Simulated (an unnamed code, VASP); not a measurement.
# AgCl: VASP beside the unnamed code

Contents of INCAR:

```
SYSTEM = AgCl
PREC = Accurate
ENCUT = 520
EDIFF = 1E-7
ISMEAR = -1
SIGMA = 0.05
LREAL = .FALSE.
LASPH = .TRUE.
NELM = 100
ALGO = Normal
ISIF = 2
LWAVE = .FALSE.
LCHARG = .FALSE.
GGA = PE
NBANDS = 26
```

KPOINTS

```
Automatic mesh
0
G
  8 8 7
  0 0 0
```

POSCAR

```
AgCl
1.0
    1.8833001946     -5.5933949522      0.0000000000
    1.8833001946      5.5933949522      0.0000000000
    0.0000000000      0.0000000000      3.9500251097
Ag Cl
2 2
Direct
    0.6034446000      0.3965554000      0.2500000000
    0.3965554000      0.6034446000      0.7500000000
    0.1345512700      0.8654487300      0.7500000000
    0.8654487300      0.1345512700      0.2500000000
```

input.yaml

```yaml
crystal:
  lattice:
    - [1.8833001946, -5.5933949522, 0.0]
    - [1.8833001946, 5.5933949522, 0.0]
    - [0.0, 0.0, 3.9500251097]
  atoms:
    - { symbol: Ag, position: [0.6034446, 0.3965554, 0.25] }
    - { symbol: Ag, position: [0.3965554, 0.6034446, 0.75] }
    - { symbol: Cl, position: [0.13455127, 0.86544873, 0.75] }
    - { symbol: Cl, position: [0.86544873, 0.13455127, 0.25] }
hamiltonian:
  xc: pbe
  pseudopotentials: { kind: paw }
kpoints:
  mp_grid: { grid: [8, 8, 7] }
scf:
  occupations: { method: fermi_dirac, width: 0.05 }
output:
  forces: true
  stress: true
  eigenvalues: true
```

Alike in both runs: task single point; functional PBE; k mesh 8 × 8 × 7; occupations fermi-dirac, width 0.05 eV; no spin polarisation.

```csv
,VASP,unnamed code
version,VASP 6.6.1,unnamed code
potentials or method,"VASP PAW PBE potentials, release 64 (Ag, Cl)",unnamed-code PAW
plane-wave cutoff (eV),520,420
valence electrons in the cell,36,52
```

|  | VASP | unnamed code | unnamed code less VASP |
| --- | --- | --- | --- |
| gap on the k mesh at the Fermi level (eV) | 0.46 | 0.46 | 0.000 |
| least direct gap on the mesh (eV) | 1.92 | 1.92 | -0.001 |
| pressure (GPa) | 0.5 | 0.7 | +0.14 |
| traceless stress, the component that is largest in VASP (GPa) | 0.35 | 0.31 | -0.043 |
| rms of the force components (eV/Å) | 0.011 | 0.010 | -0.0009 |

Atom by atom the forces differ by 0.002 eV/Å (rms over components). The functional is the same, so the differences come from potentials, cutoffs and numerics. VASP's potentials hold 36 valence electrons a cell and the unnamed code's 52, so a difference there can come from the potentials and not from the codes.

Noted on the unnamed code's run: odd divisions of the mesh miss points on the zone boundary, where band edges often lie, so the gap on the mesh can be too wide.

Run times:

- unnamed code: 3.9 s of wall time on 2 threads of an Arm Neoverse V2, started by `dft run input.yaml --threads 2 --pin off --max-ram 5120MiB --backend cpu --events-out ev --progress --plain --runs-dir out`.

Each time is that of a single run on a host shared with other jobs, which can slow it. A time includes anything else that the run computed. The unnamed code was a development build. These times show the scale of the cost.
